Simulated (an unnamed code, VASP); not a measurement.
# Ga in VASP and in the unnamed code

Contents of INCAR:

```
ALGO = Normal ; EDIFF = 1E-8
ENCUT = 520 ; GGA = PE
ISIF = 2 ; ISMEAR = -1
LASPH = T ; LCHARG = F
LEFG = T ; LREAL = F
LWAVE = F ; NBANDS = 12
NELM = 100 ; PREC = Accurate
SIGMA = 0.05
```

Contents of KPOINTS:

```
k-points
0
Gamma
  14 14 16
```

The input POSCAR:

```
Ga
1.0
   -1.3676700000      1.4122500000      2.2290000000
    1.4122500000     -1.3676700000      2.2290000000
    1.3957500000      1.3957500000     -2.2009200000
Ga
1
Direct
    0.0000000000      0.0000000000      0.0000000000
```

Input for the unnamed code:

```yaml
crystal:
  lattice:
    - [-1.36767, 1.41225, 2.229]
    - [1.41225, -1.36767, 2.229]
    - [1.39575, 1.39575, -2.20092]
  atoms:
    - { symbol: Ga, position: [0.0, 0.0, 0.0] }
kpoints:
  mp_grid: { grid: [14, 14, 16] }
scf:
  occupations: { method: fermi_dirac, width: 0.05 }
hamiltonian:
  xc: pbe
  pseudopotentials: { kind: paw }
output:
  forces: true
  stress: true
  eigenvalues: true
  efg: { contact_densities: true }
```

Change from the starting cell: equal xy, yz and zx shear strains of +2 %, PAW files.

Alike in both runs: task electric field gradients; functional PBE; k mesh 14 × 14 × 16; occupations fermi-dirac, width 0.05 eV; no spin polarisation.

|  | VASP | unnamed code |
| --- | --- | --- |
| version | VASP 6.6.1 | unnamed code |
| potentials or method | VASP PAW PBE potentials, release 64 (Ga_d) | PAW with the unnamed code's default frozen-core files, scalar-relativistic |
| plane-wave cutoff (eV) | 520 | 420 |
| valence electrons in the cell | 13 | 13 |

|  | VASP | unnamed code | unnamed code less VASP |
| --- | --- | --- | --- |
| pressure (GPa) | 4.4 | 4.3 | -0.12 |
| traceless stress, the component that is largest in VASP (GPa) | -0.52 | -0.49 | +0.024 |
| size of Vzz on the site where it differs most (V/Å²) | 21.4 | 22.6 | +1.25 |
